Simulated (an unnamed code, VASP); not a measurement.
One calculation of Si2Mo, two programs

File INCAR:

```
PREC = Accurate
ENCUT = 520
EDIFF = 1E-6
ISMEAR = 0
SIGMA = 0.15
LREAL = F
LASPH = T
NELM = 60
ALGO = Normal
ISIF = 2
LWAVE = F
LCHARG = F
GGA = PS
NBANDS = 18
```

KPOINTS

```
regular mesh
0
Gamma
  20 20 20
```

POSCAR

```
Si2Mo
1.0
   -1.5950350850      1.5950350850      4.1160033319
    1.5950350850     -1.5950350850      4.1160033319
    1.5950350850      1.5950350850     -4.1160033319
Si Mo
2 1
Direct
    0.3350596647      0.3350596647      0.0000000000
    0.6649403353      0.6649403353      0.0000000000
    0.0000000000      0.0000000000      0.0000000000
```

Input for the unnamed code:

```yaml
crystal:
  lattice:
    - [-1.595035085, 1.595035085, 4.1160033319]
    - [1.595035085, -1.595035085, 4.1160033319]
    - [1.595035085, 1.595035085, -4.1160033319]
  atoms:
    - { symbol: Si, position: [0.3350596647, 0.3350596647, 0.0] }
    - { symbol: Si, position: [0.6649403353, 0.6649403353, 0.0] }
    - { symbol: Mo, position: [0.0, 0.0, 0.0] }
basis:
  ecutwfc: 420
kpoints:
  mp_grid: { grid: [20, 20, 20] }
hamiltonian:
  xc: pbesol
scf:
  occupations: { method: gaussian, width: 0.15 }
output:
  forces: true
  stress: true
  eigenvalues: true
```

Change from the starting cell: strain +0.0525 x Voigt [0, 0, 1, 0, 0, 0], atoms carried along.

Alike in both runs: task single point; functional PBEsol; k mesh 20 × 20 × 20; occupations gaussian, width 0.15 eV; no spin polarisation.

|  | VASP | unnamed code |
| --- | --- | --- |
| version | VASP 6.6.1 | unnamed code |
| potentials or method | VASP PAW PBE potentials, release 64 (Si, Mo_sv) | scalar-relativistic, plane waves, PAW |
| plane-wave cutoff (eV) | 520 | 420 |
| valence electrons in the cell | 22 | 22 |

|  | VASP | unnamed code | unnamed code less VASP |
| --- | --- | --- | --- |
| gap on the k mesh at the Fermi level (eV) | none | none | - |
| pressure (GPa) | -10.0 | -10.4 | -0.33 |
| traceless stress, the component that is largest in VASP (GPa) | -11.65 | -11.63 | +0.016 |
| rms of the force components (eV/Å) | 0.098 | 0.102 | +0.0035 |

VASP's potentials were made for PBE, not for PBEsol. Atom by atom the forces differ by 0.003 eV/Å (rms over components). A gap of «none» marks a metal or a gap that the smearing closes.

Time and hardware:

|  | unnamed code | VASP |
| --- | --- | --- |
| wall time | 15 s | not given |
| run on | 1 thread | 1 core |
| processor | Intel Xeon Platinum 8488C (Sapphire Rapids) | Intel Xeon 8259CL |
| launch command | `dft run input.yaml --threads 1 --pin off --max-ram 2560MiB --backend cpu --events-out ev --progress --plain --runs-dir out` | `mpirun -np 1 vasp_std > vasp.out` |

Each run was timed once on a shared host, so it is rough. A time includes anything else that the run computed. The unnamed code was a development build.
